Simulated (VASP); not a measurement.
Wanted: the native input for a VASP 6.6.1 run.

* Task: single point
* Functional: PBE
* Potentials or basis: VASP PAW PBE potentials, release 64 (Ta_pv, N)
* Cutoff: 520 eV
* k mesh: 15 × 15 × 10
* Occupations: gaussian, width 0.1 eV
* Spin: no spin polarisation
* Dipole correction: no
* Further INCAR settings: ALGO = Normal; EDIFF = 1e-07; NBANDS = 20

The structure of Ta2N lies in POSCAR:

```
Ta2N
1.0
    3.1005657031      0.0000000000      0.0000000000
   -1.5502828515      2.6851686649      0.0000000000
    0.0000000000      0.0000000000      5.1427955880
Ta N
2 1
Direct
    0.6666666700      0.3333333300      0.7603787519
    0.3333333300      0.6666666700      0.2396212481
    0.0000000000      0.0000000000      0.0000000000
```

This cell differs from its parent crystal: strained.

These files were run (other wordings do the same):

INCAR

```
SYSTEM = Ta2N
  PREC = Accurate
  ENCUT = 520
  EDIFF = 1E-7
  ISMEAR = 0
  SIGMA = 0.1
  LREAL = .False.
  LASPH = .True.
  NELM = 60
  ALGO = Normal
  ISIF = 2
  LWAVE = .False.
  LCHARG = .True.
  GGA = PE
  LELF = .True.
  LVHAR = .True.
  NBANDS = 20
```

KPOINTS

```
regular mesh
0
Gamma
  15 15 10
  0 0 0
```

Potentials or basis: VASP PAW PBE potentials, release 64 (Ta_pv, N).

The run is started by

```bash
$ cat potpaw_PBE.64/Ta_pv/POTCAR potpaw_PBE.64/N/POTCAR > POTCAR
$ mpirun -np 1 vasp_std > vasp.out
```

It gave:

* Pressure: -7.4 GPa
* Largest force: 1.409 eV/Å
* Band gap on the k mesh: zero (an odd number of electrons rules out a gap without spin polarisation)

Caveat: the cell differs from its parent crystal (strained); the stress differs along the axes, from -17 to -3 GPa; spin-orbit coupling is left out, which moves the levels of the heavy elements; forces of over 1 eV/Å act on the atoms, so gaps and moduli don't describe the material at rest.

Run time: 2.4 min on 1 thread of Intel(R) Xeon(R) Platinum 8259CL CPU @ 2.50GHz (Skylake/Cascade Lake), with other jobs on the host, peak memory 0.3 GiB.
